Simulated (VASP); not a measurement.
The system is B5As2.

```
CELL_PARAMETERS angstrom
2.31794 1.33826 4.76383
-2.31794 1.33826 4.76383
0.00000 -2.67653 4.76383
ATOMIC_POSITIONS crystal
B 0.71468 0.71468 0.71468
B 0.28532 0.28532 0.28532
B 0.00000 0.00000 0.50000
B 0.50000 0.00000 0.00000
B 0.00000 0.50000 0.00000
As 0.39888 0.39888 0.39888
As 0.60112 0.60112 0.60112
```

The cell was generated, and may not be a known phase.

* Program: VASP 6.6.1
* Task: relaxation of cell and atoms
* Functional: PBE
* Potentials or basis: VASP PAW PBE potentials, release 64 (B, As_d)
* Cutoff: 560 eV
* k mesh: 4 × 4 × 4
* Occupations: gaussian, width 0.2 eV
* Spin: no spin polarisation

At the start: pressure 6.4 GPa; volume 12.67 Å³/atom.

Q: Where does the relaxation end?

A: Over 34 steps the energy falls by 1095.4 meV/atom and the volume is 12.76 Å³/atom (+0.8 %); space group R-3m (No. 166, to 0.1 Å) before and after.

Step by step:
```tsv
step	energy change (eV)	largest force (eV/Å)	pressure (GPa)	volume (Å³)
1	0.0000	14.5610	6.42	88.66
2	-5.0616	6.8642	8.85	93.43
3	-5.3751	3.2600	-11.08	91.34
4	-5.5420	2.9539	-7.33	92.00
5	-5.5673	3.5202	-4.88	92.30
6	-6.8339	1.4427	1.06	87.69
7	-6.9208	0.9260	4.84	86.12
8	-7.0158	0.2536	-2.44	90.37
9	-7.0194	0.2362	-1.34	89.64
10	-7.0530	0.1672	-0.85	89.10
11	-7.1299	0.5372	1.16	87.41
12	-7.1904	1.6992	7.52	83.78
13	-7.1950	1.7130	7.56	83.76
14	-7.2091	1.7560	7.71	83.68
15	-7.2385	1.8424	8.02	83.53
16	-7.2970	1.9664	8.82	83.20
17	-7.3394	1.8524	11.42	82.44
18	-7.3450	1.9284	10.65	82.63
19	-7.3953	1.7160	9.84	83.06
20	-7.5075	1.0539	7.73	84.33
21	-7.5514	0.9699	4.77	86.86
22	-7.5650	0.7223	5.55	86.04
23	-7.5923	0.6032	4.58	86.60
24	-7.6428	0.2991	1.88	88.28
25	-7.6233	0.1069	-2.74	91.71
26	-7.6528	0.1097	-0.01	89.59
27	-7.6528	0.1226	0.12	89.49
28	-7.6548	0.1267	0.03	89.53
29	-7.6595	0.1385	-0.22	89.65
30	-7.6631	0.1612	-0.62	89.88
31	-7.6656	0.1366	-0.34	89.66
32	-7.6670	0.0997	0.11	89.33
33	-7.6671	0.0958	0.15	89.30
34	-7.6681	0.0653	0.01	89.33
```

Final structure:
```
CELL_PARAMETERS angstrom
2.39782 1.38438 4.48529
-2.39782 1.38438 4.48529
0.00000 -2.76877 4.48529
ATOMIC_POSITIONS crystal
B 0.76625 0.76625 0.76625
B 0.23375 0.23375 0.23375
B 0.00000 0.00000 0.50000
B 0.50000 0.00000 0.00000
B 0.00000 0.50000 0.00000
As 0.39262 0.39262 0.39262
As 0.60738 0.60738 0.60738
```

Caveat: the k points lie up to 0.40 Å⁻¹ apart in the final cell, too coarse for converged energies and pressures of a metal; an odd number of electrons without spin polarisation forces a metal; a magnetic or distorted state may lie lower; the relaxation stopped at a loose force limit of 0.08 eV/Å, so its end isn't a converged minimum.

The PBE cell relaxation behind this (7 atoms in its input) needed 29 min of wall time on one MPI rank of Intel Xeon Platinum 8259CL (Skylake/Cascade Lake). The command was `mpirun -np 1 vasp_std > vasp.out`. The host was shared, so the time is rough.
